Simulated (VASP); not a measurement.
# InP in VASP: notebook

Aim: see how the results for InP move with the level of theory and the settings. Levels: r2SCANh, rSCAN, PBE, PBE exchange alone. Tasks: single point, relaxation of cell and atoms.

All numbers are computed with VASP 6.6.1; they aren't measurements. Logs are shortened: lines on timing, memory, paths and dates and some standing lists are left out, and cuts for length are marked.

### Step 1. The cell of the first run

The structure is cubic, space group F-43m (No. 216). The conventional cell has a = 5.861 Å, b = 5.861 Å, c = 5.861 Å, α = 90.00°, β = 90.00°, γ = 90.00°. In (site symmetry -43m) has 4 P at 2.54 Å within 3.3 Å. P (site symmetry -43m) has 4 In at 2.54 Å within 3.3 Å.

### Step 2. Single point, r2SCANh

The input, POSCAR:

```
InP
1.0
    0.0000000000      2.9305000000      2.9305000000
    2.9305000000      0.0000000000      2.9305000000
    2.9305000000      2.9305000000      0.0000000000
In P
1 1
Direct
    0.0000000000      0.0000000000      0.0000000000
    0.7500000000      0.7500000000      0.7500000000
```

The input, INCAR.step1:

```
SYSTEM = InP
ALGO = Normal ; EDIFF = 1E-5
ENCUT = 520 ; GGA = PE
ISIF = 2 ; ISMEAR = -1
LASPH = .True. ; LCHARG = .False.
LREAL = .False. ; LWAVE = .True.
NBANDS = 16 ; NELM = 60
PREC = Accurate ; SIGMA = 0.1
```

The input, INCAR.step2:

```
SYSTEM = InP
AEXX = 0.1 ; ALGO = Normal
EDIFF = 1E-7 ; ENCUT = 520
ISIF = 2 ; ISMEAR = -1
ISTART = 1 ; LASPH = .True.
LCHARG = .False. ; LHFCALC = .True.
LMIXTAU = .True. ; LREAL = .False.
LWAVE = .False. ; METAGGA = R2SCAN
NBANDS = 16 ; NELM = 60
PREC = Accurate ; PRECFOCK = Normal
SIGMA = 0.1
```

The input, KPOINTS:

```
k-points
0
Gamma
  5 5 5
  0 0 0
```

Potentials or basis: VASP PAW PBE potentials, release 64 (In_d, P).

Started as:

```bash
$ cat potpaw_PBE.64/In_d/POTCAR potpaw_PBE.64/P/POTCAR > POTCAR
$ cp INCAR.step1 INCAR
$ mpirun -np 1 vasp_std > vasp.out
$ cp INCAR.step2 INCAR
$ mpirun -np 1 vasp_std > vasp.out
```

OUTCAR:

```text
SYSTEM = InP
   AEXX = 0.1
   EDIFF = 1E-7
   ENCUT = 520
   ISIF = 2
   ISMEAR = -1
   ISTART = 1
   LASPH = .True.
   LHFCALC = .True.
   LREAL = .False.
   METAGGA = R2SCAN
   NELM = 60
   PREC = Accurate
   PRECFOCK = Normal

 ion  position               nearest neighbor table
   1  0.000  0.000  0.000-   2 2.54   2 2.54   2 2.54   2 2.54
   2  0.750  0.750  0.750-   1 2.54   1 2.54   1 2.54   1 2.54

  LATTYP: Found a face centered cubic cell.
 ALAT       =     5.8610000000

  Lattice vectors:

 A1 = (   0.0000000000,   2.9305000000,   2.9305000000)
 A2 = (   2.9305000000,   0.0000000000,   2.9305000000)
 A3 = (   2.9305000000,   2.9305000000,   0.0000000000)

Analysis of symmetry for initial positions (statically):
=====================================================================
 Subroutine PRICEL returns:
 Original cell was already a primitive cell.

 Routine SETGRP: Setting up the symmetry group for a
 face centered cubic supercell.

 Subroutine GETGRP returns: Found 24 space group operations
 (whereof 24 operations were pure point group operations)
 out of a pool of 48 trial point group operations.

The static configuration has the point symmetry T_d .

Analysis of symmetry for dynamics (positions and initial velocities):
=====================================================================
 Subroutine PRICEL returns:
 Original cell was already a primitive cell.

 Routine SETGRP: Setting up the symmetry group for a
 face centered cubic supercell.

 Subroutine GETGRP returns: Found 24 space group operations
 (whereof 24 operations were pure point group operations)
 out of a pool of 48 trial point group operations.

The dynamic configuration has the point symmetry T_d .

 Subroutine INISYM returns: Found 24 space group operations
 (whereof 24 operations are pure point group operations),
 and found     1 'primitive' translations

----------------------------------------------------------------------------------------

                                     Primitive cell

  volume of cell :      50.3333

  direct lattice vectors                    reciprocal lattice vectors
     0.000000000  2.930500000  2.930500000    -0.170619348  0.170619348  0.170619348
     2.930500000  0.000000000  2.930500000     0.170619348 -0.170619348  0.170619348
     2.930500000  2.930500000  0.000000000     0.170619348  0.170619348 -0.170619348

  length of vectors
     4.144352845  4.144352845  4.144352845     0.295521380  0.295521380  0.295521380

  position of ions in fractional coordinates (direct lattice)
     0.000000000  0.000000000  0.000000000
     0.750000000  0.750000000  0.750000000

  ion indices of the primitive-cell ions
   primitive index   ion index
                 1           1
                 2           2

----------------------------------------------------------------------------------------

 KPOINTS: k-points

Automatic generation of k-mesh.
 Grid dimensions read from file:
 generate k-points for:    5    5    5

 Generating k-lattice:

  Cartesian coordinates                     Fractional coordinates (reciprocal lattice)
    -0.034123870  0.034123870  0.034123870     0.200000000  0.000000000  0.000000000
     0.034123870 -0.034123870  0.034123870     0.000000000  0.200000000  0.000000000
     0.034123870  0.034123870 -0.034123870     0.000000000  0.000000000  0.200000000

  Length of vectors
     0.059104276  0.059104276  0.059104276

  Shift w.r.t. Gamma in fractional coordinates (k-lattice)
     0.000000000  0.000000000  0.000000000

 Subroutine IBZKPT returns following result:
 ===========================================

 Found     10 irreducible k-points:

 Following reciprocal coordinates:
            Coordinates               Weight
  0.000000  0.000000  0.000000      1.000000
  0.200000  0.000000  0.000000      8.000000
  0.400000  0.000000  0.000000      8.000000
  0.200000  0.200000  0.000000      6.000000
  0.400000  0.200000  0.000000     24.000000
 -0.400000  0.200000  0.000000     24.000000
 -0.200000  0.200000  0.000000     12.000000
  0.400000  0.400000  0.000000      6.000000
 -0.400000  0.400000  0.000000     12.000000
 -0.400000  0.400000  0.200000     24.000000
   k-points           NKPTS =     10   k-points in BZ     NKDIM =    125   number of bands    NBANDS=     16
   number of dos      NEDOS =    301   number of ions     NIONS =      2
   total plane-waves  NPLWV =  32768
   dimension x,y,z NGX =    32 NGY =   32 NGZ =   32
   dimension x,y,z NGXF=    64 NGYF=   64 NGZF=   64
   ions per type =               1   1
   NGX,Y,Z   is equivalent  to a cutoff of  12.84, 12.84, 12.84 a.u.
   NGXF,Y,Z  is equivalent  to a cutoff of  25.67, 25.67, 25.67 a.u.
 SYSTEM =  InP
   PREC   = accura    normal or accurate (medium, high low for compatibility)
   ISTART =      1    job   : 0-new  1-cont  2-samecut
   ICHARG =      0    charge: 1-file 2-atom 10-const
   ISPIN  =      1    spin polarized calculation?
   LNONCOLLINEAR =      F non collinear calculations
   LSORBIT =      F    spin-orbit coupling
   LASPH  =      T    aspherical Exc in radial PAW
   ENCUT  =  520.0 eV  38.22 Ry    6.18 a.u.   7.71  7.71  7.71*2*pi/ulx,y,z
   NELM   =     60;   NELMIN=  2; NELMDL=  0     # of ELM steps
   EDIFF  = 0.1E-06   stopping-criterion for ELM
   LREAL  =      F    real-space projection
   EDIFFG = 0.1E-05   stopping-criterion for IOM
   NSW    =      0    number of steps for IOM
   IBRION =     -1    ionic relax: 0-MD 1-quasi-New 2-CG
   NFREE  =      0    steps in history (QN), initial steepest desc. (CG)
   ISIF   =      2    stress and relaxation
   ISYM   =      3    0-nonsym 1-usesym 2-fastsym
   POTIM  = 0.5000    time-step for ionic-motion
   TEBEG  =    0.0;   TEEND  =   0.0 temperature during run
   PSTRESS=    0.0 pullay stress
   NELECT =      18.0000    total number of electrons
   NUPDOWN=      -1.0000    fix difference up-down
   EMIN   =  10.00;   EMAX   =-10.00  energy-range for DOS
   EFERMI =   0.00;   METHOD = LEGACY
   ISMEAR =    -1;   SIGMA  =   0.10  broadening in eV -4-tet -1-fermi 0-gaus
   EFERMI_NEDOS =   21; number of points for ismear=-14 and -15
   IALGO  =     38    algorithm
   IMIX   =      1    mixing-type and parameters
     AMIX     =   0.40;   BMIX     =  1.00
     AMIX_MAG =   1.60;   BMIX_MAG =  1.00
  volume/ion in A,a.u.               =      25.17       169.83
  Fermi-wavevector in a.u.,A,eV,Ry     =   1.162021  2.195901 18.371846  1.350293
  Thomas-Fermi vector in A             =   2.298587
   LORBIT       =      0    0 simple, 1 ext, 2 COOP (PROOUT), +10 PAW based schemes
   METAGGA = R2SCAN    functional components
   LHFCALC =     T    Hartree Fock is set to
   PRECFOCK=normal    Normal, Fast or Accurate (Low or Medium for compatibility)
   ENCUT4O =  -1.0   cutoff for four orbital integrals eV
   NKREDX  =     1    reduce k-point grid by
   NKREDY  =     1    reduce k-point grid by
   NKREDZ  =     1    reduce k-point grid by
   AEXX    =    0.1000 exact exchange contribution
   HFSCREEN=    0.0000 screening length (either q_TF or 0.3 A-1)
   HFSCREENC=   0.0000 screening length for correlation (either q_TF or 0.3 A-1)
   ENCUTFOCK=  -1.0 apply spherical cutoff to Coloumb kernel
   IVDW    =     0    specifies the selected vdW correction
   LEPSILON=     F    determine dielectric tensor
   LRPA    =     F    only Hartree local field effects (RPA)
 non-spin polarized calculation
  energy-cutoff  :      520.00
  volume of cell :       50.33
 maximum number of plane-waves:      1369
  NGX = 24; NGY = 24; NGZ = 24

 number of electron      18.0000005 magnetization

 Free energy of the ion-electron system (eV)
  ---------------------------------------------------
  ext. energy  EPLUGINS =         0.00000000
  ---------------------------------------------------
  free energy    TOTEN  =       -30.89876821 eV

  energy without entropy =      -30.89875509  energy(sigma->0) =      -30.89876165

 E-fermi :   5.6397     XC(G=0):  -9.0126

 val. band max:        4.7477549204   @ k =   0.0000   0.0000   0.0000
 cond. band min:       6.4150949094   @ k =   0.0000   0.0000   0.0000
 fundamental gap:      1.6673399890
 Fermi energy:         5.6397225147

 k-point     1 :       0.0000    0.0000    0.0000
  band No.  band energies     occupation
      1     -10.5744      2.00000
      2     -10.5744      2.00000
      3     -10.5744      2.00000
      4     -10.3956      2.00000
      5     -10.3956      2.00000
      6      -7.7045      2.00000
[... 8 lines left out ...]
     15      15.3055      0.00000
     16      15.3055      0.00000

 k-point     2 :       0.2000    0.0000    0.0000
  band No.  band energies     occupation
      1     -10.6218      2.00000
      2     -10.5562      2.00000
      3     -10.5562      2.00000
      4     -10.3946      2.00000
      5     -10.3946      2.00000
      6      -7.2233      2.00000
[... 8 lines left out ...]
     15      14.3398      0.00000
     16      15.2220      0.00000

 k-point     3 :       0.4000    0.0000    0.0000
  band No.  band energies     occupation
      1     -10.6913      2.00000
      2     -10.5336      2.00000
      3     -10.5336      2.00000
      4     -10.3856      2.00000
      5     -10.3856      2.00000
      6      -6.1240      2.00000
[... 8 lines left out ...]
     15      15.7384      0.00000
     16      15.7384      0.00000

 k-point     4 :       0.2000    0.2000    0.0000
  band No.  band energies     occupation
      1     -10.6537      2.00000
      2     -10.5368      2.00000
      3     -10.5368      2.00000
      4     -10.4117      2.00000
      5     -10.3830      2.00000
      6      -7.0656      2.00000
[... 8 lines left out ...]
     15      15.6946      0.00000
     16      17.1718      0.00000

 k-point     5 :       0.4000    0.2000    0.0000
  band No.  band energies     occupation
      1     -10.7068      2.00000
      2     -10.5165      2.00000
      3     -10.5090      2.00000
      4     -10.4153      2.00000
      5     -10.3750      2.00000
      6      -6.1355      2.00000
[... 8 lines left out ...]
     15      16.5257      0.00000
     16      17.1428      0.00000

 k-point     6 :      -0.4000    0.2000    0.0000
  band No.  band energies     occupation
      1     -10.7148      2.00000
      2     -10.5187      2.00000
      3     -10.5080      2.00000
      4     -10.3974      2.00000
      5     -10.3855      2.00000
      6      -5.5858      2.00000
[... 8 lines left out ...]
     15      15.3932      0.00000
     16      17.1079      0.00000

 k-point     7 :      -0.2000    0.2000    0.0000
  band No.  band energies     occupation
      1     -10.6732      2.00000
      2     -10.5345      2.00000
      3     -10.5309      2.00000
      4     -10.4005      2.00000
      5     -10.3875      2.00000
      6      -6.5100      2.00000
[... 8 lines left out ...]
     15      16.2830      0.00000
     16      17.3904      0.00000

 k-point     8 :       0.4000    0.4000    0.0000
  band No.  band energies     occupation
      1     -10.7580      2.00000
      2     -10.4732      2.00000
      3     -10.4732      2.00000
      4     -10.4433      2.00000
      5     -10.3625      2.00000
      6      -5.5629      2.00000
[... 8 lines left out ...]
     15      16.5661      0.00000
     16      19.1871      0.00000

 k-point     9 :      -0.4000    0.4000    0.0000
  band No.  band energies     occupation
      1     -10.7541      2.00000
      2     -10.4847      2.00000
      3     -10.4722      2.00000
      4     -10.4317      2.00000
      5     -10.3695      2.00000
      6      -5.1286      2.00000
[... 8 lines left out ...]
     15      16.2534      0.00000
     16      18.7029      0.00000

 k-point    10 :      -0.4000    0.4000    0.2000
  band No.  band energies     occupation
      1     -10.7334      2.00000
      2     -10.5090      2.00000
      3     -10.4790      2.00000
      4     -10.4180      2.00000
      5     -10.3782      2.00000
      6      -5.3381      2.00000
[... 8 lines left out ...]
     15      16.6775      0.00000
     16      18.7341      0.00000

------------------------ aborting loop because EDIFF is reached ----------------------------------------

  FORCE on cell =-STRESS in cart. coord.  units (eV):
  Direction    XX          YY          ZZ          XY          YZ          ZX
  --------------------------------------------------------------------------------------
  -------------------------------------------------------------------------------------
  Total        0.3371986      0.3371986      0.3371986      0.0000000      0.0000000     -0.0000000
  in kB       10.7334947     10.7334947     10.7334947      0.0000000      0.0000000     -0.0000000
  external PRESSURE =      10.7334947 kB  Pullay stress =       0.0000000 kB

 VOLUME and BASIS-vectors are now :
 -----------------------------------------------------------------------------
  energy-cutoff  :      520.00
  volume of cell :       50.33
      direct lattice vectors                 reciprocal lattice vectors
     0.000000000  2.930500000  2.930500000    -0.170619348  0.170619348  0.170619348
     2.930500000  0.000000000  2.930500000     0.170619348 -0.170619348  0.170619348
     2.930500000  2.930500000  0.000000000     0.170619348  0.170619348 -0.170619348

 POSITION                                       TOTAL-FORCE (eV/Angst)
 -----------------------------------------------------------------------------------
      0.00000      0.00000      0.00000         0.000000      0.000000      0.000000
      4.39575      4.39575      4.39575        -0.000000     -0.000000     -0.000000
 -----------------------------------------------------------------------------------
    total drift:                                0.000002     -0.000001      0.000001

  FREE ENERGIE OF THE ION-ELECTRON SYSTEM (eV)
  ---------------------------------------------------
  free  energy   TOTEN  =       -30.8987682073 eV

  energy  without entropy=      -30.8987550937  energy(sigma->0) =      -30.89876165
```

It took 31 min on 1 thread of Intel Xeon Platinum 8259CL at 2.50GHz (Skylake/Cascade Lake), shared host; peak memory 0.2 GiB.

What came out:

```yaml
Free_energy: -30.8988 eV
Pressure: 1.1 GPa
Band_gap_on_the_k_mesh: 1.67 eV
```

Caveat: the PAW data sets were made with another functional, which shifts forces and pressure a little; spin-orbit coupling is left out, which moves the levels of the heavy elements.

(Part 1 of 2 ends here.)
